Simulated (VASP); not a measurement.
Te3MoPt: single point with PBE

Te3MoPt:

```
CELL_PARAMETERS angstrom
5.19401 0.00000 0.00000
0.00000 5.19401 0.00000
0.00000 0.00000 5.19401
ATOMIC_POSITIONS crystal
Te 0.00000 0.50000 0.50000
Te 0.50000 0.00000 0.50000
Te 0.50000 0.50000 0.00000
Mo 0.00000 0.00000 0.00000
Pt 0.50000 0.50000 0.50000
```

The cell was generated, and may not be a known phase.

| Property | Result |
| --- | --- |
| Program | VASP 6.6.1 |
| Task | single point |
| Functional | PBE |
| Potentials or basis | VASP PAW PBE potentials, release 64 (Te, Mo_sv, Pt) |
| Cutoff | 500 eV |
| k mesh | 4 × 4 × 4 |
| Occupations | gaussian, width 0.1 eV |
| Spin | no spin polarisation |

The pressure is 0.0 GPa and the band gap on the k mesh is zero (bands 21 and 22 overlap by 0.48 eV).

Levels at points of the mesh, in eV from the Fermi level:
| k point | band 19 | band 20 | band 21 | band 22 | band 23 | band 24 |
| --- | --- | --- | --- | --- | --- | --- |
| (0.00, 0.00, 0.00) | -0.98 | -0.26 | -0.26 | -0.23 | -0.23 | -0.23 |
| (0.50, 0.00, 0.00) | -1.00 | -0.68 | -0.68 | -0.26 | -0.06 | 0.93 |
| (0.50, 0.50, 0.00) | -1.28 | -0.38 | -0.07 | 0.04 | 1.18 | 1.18 |
| (0.50, 0.50, 0.50) | -0.05 | -0.05 | 0.01 | 0.01 | 0.85 | 0.85 |

It took 41 s on 1 thread of Intel(R) Xeon(R) Platinum 8375C CPU @ 2.90GHz (Ice Lake) (shared host), peak memory 0.26 GiB.

Caveat: spin-orbit coupling is left out, which moves the levels of the heavy elements.
